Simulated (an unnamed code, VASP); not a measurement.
## One calculation of ZrSe2, two programs

```
Se Zr
1.0
     3.75641    0.00000    0.00000
    -1.87821    3.25315    0.00000
     0.00000    0.00000   21.18849
Se Zr
2 1
Direct
  0.66667 0.33333 0.42476
  0.33333 0.66667 0.57524
  0.00000 0.00000 0.50000
```

Alike in both runs: task relaxation of the atoms; functional PBE; dispersion D3(BJ); k mesh 9 × 9 × 1; occupations gaussian, width 0.05 eV; no spin polarisation.

|  | VASP | unnamed code |
| --- | --- | --- |
| version | VASP 6.6.1 | unnamed code |
| potentials or method | VASP PAW PBE potentials, release 64 (Se, Zr_sv) | scalar-relativistic, plane waves, PAW |
| plane-wave cutoff (eV) | 450 | 420 |
| valence electrons in the cell | 24 | 44 |

|  | VASP | unnamed code | unnamed code less VASP |
| --- | --- | --- | --- |
| gap on the k mesh at the Fermi level, each at its own relaxed structure (eV) | 0.40 | 0.40 | +0.001 |

VASP's potentials hold 24 valence electrons a cell and the unnamed code's 44, so a difference there can come from the potentials and not from the codes.

Noted on VASP's run: the relaxation stopped at its first step, so nothing moved.

Time and hardware:

- unnamed code: 7.8 s of wall time on 4 threads of an Arm Neoverse N1, started by `dft run input.yaml --threads 4 --pin off --max-ram 5898MiB --backend cpu --events-out ev --progress --plain --runs-dir out`.

Each time is that of a single run on a shared host, so it is rough. The unnamed code's time covers its whole relaxation, of 2 steps. The unnamed code was a development build.
